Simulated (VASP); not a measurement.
Input of a VASP 6.6.1 run:

INCAR

```
  PREC = Accurate
  ENCUT = 520
  EDIFF = 1E-6
  ISMEAR = 0
  SIGMA = 0.15
  LREAL = False
  LASPH = True
  NELM = 80
  ALGO = Fast
  ISIF = 2
  LWAVE = False
  LCHARG = False
  GGA = PE
  NBANDS = 12
```

File KPOINTS:

```
regular mesh
0
Gamma
  20 20 20
```

POSCAR

```
Zn
1.0
   -0.0916364303      1.9643393415      1.8726046943
    1.9643393415     -0.0916364303      1.8726046943
    1.8727029112      1.8727029112      0.0000000000
Zn
1
Direct
    0.0000000000      0.0000000000      0.0000000000
```

Potentials or basis: VASP PAW PBE potentials, release 64 (Zn).

The run is started by

```bash
$ cat potpaw_PBE.64/Zn/POTCAR > POTCAR
$ mpirun -np 1 vasp_std > vasp.out
```

(1) Predict the band gap on the k mesh.

(2) Predict the pressure.

Results:

(1) zero (bands 6 and 7 overlap by 3.80 eV).

(2) 4.6 GPa.

Caveat: the cell differs from its parent crystal (engineering shear strain xy -0.0933, normal strain along z -0.0467); the cell stands under pressure.

Time and hardware: the PBE single point behind this took 63 s (wall time) on one MPI rank of Intel Xeon 6975P-C (Granite Rapids). The host was shared with other jobs, which can slow a run.
